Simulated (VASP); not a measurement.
## C: single point with PBE

Crystal: C.

```xyz
12
Lattice="2.4419 0.0000 0.0000 -1.2210 2.1148 0.0000 0.0000 0.0000 29.1684" Properties=species:S:1:pos:R:3 pbc="T T T"
C     1.2210    0.7049   28.0980
C     1.2210    0.7049   13.5139
C     1.2210    0.7049   22.4001
C     1.2210    0.7049    7.8159
C     0.0000    0.0000   17.9601
C     0.0000    1.4098    7.8159
C     0.0000    0.0000    3.3759
C     1.2210    0.7049   17.9600
C     0.0000    1.4098   22.4001
C     0.0000    1.4098    3.3759
C     0.0000    1.4098   13.5138
C     0.0000    1.4098   28.0981
```

This cell differs from its parent crystal: biaxial strain in the a-b plane: -1.0 %.

```yaml
Program: VASP 6.6.1
Task: single point
Functional: PBE
Potentials_or_basis: VASP PAW PBE potentials, release 64 (C)
Cutoff: 600 eV
k_mesh: 18 × 18 × 2
Occupations: gaussian, width 0.1 eV
Spin: no spin polarisation
Dipole_correction: no
Further_INCAR_settings: ALGO = Normal; EDIFF = 1e-06; NBANDS = 36
```

```
Pressure               : 6.0 GPa
Band gap on the k mesh : zero (filled and empty bands touch)
```

Stress tensor (GPa, compression positive):
```
 9.08  0.00  0.00
 0.00  9.08  0.00
 0.00  0.00 -0.28
```

Levels at points of the mesh, in eV from the Fermi level:
```csv
k point,band 22,band 23,band 24,band 25,band 26,band 27
"(0.00, 0.00, 0.00)",-3.03,-3.03,-3.03,2.73,2.99,3.29
"(0.50, 0.00, 0.00)",-2.41,-2.39,-2.38,1.63,1.64,1.68
"(0.00, 0.00, 0.50)",-3.03,-3.03,-3.03,2.82,2.82,3.62
"(0.50, 0.00, 0.50)",-2.42,-2.38,-2.38,1.63,1.63,1.69
```

Run time: 21 min on 1 thread of Intel Xeon 8259CL, with other jobs on the host, peak memory 0.47 GiB.

Caveat: the cell differs from its parent crystal (biaxial strain in the a-b plane: -1.0 %); the stress differs along the axes, from -0 to 9 GPa; this functional lacks dispersion, which binds layers or chains, so the pressure and a relaxed spacing across them are unreliable.
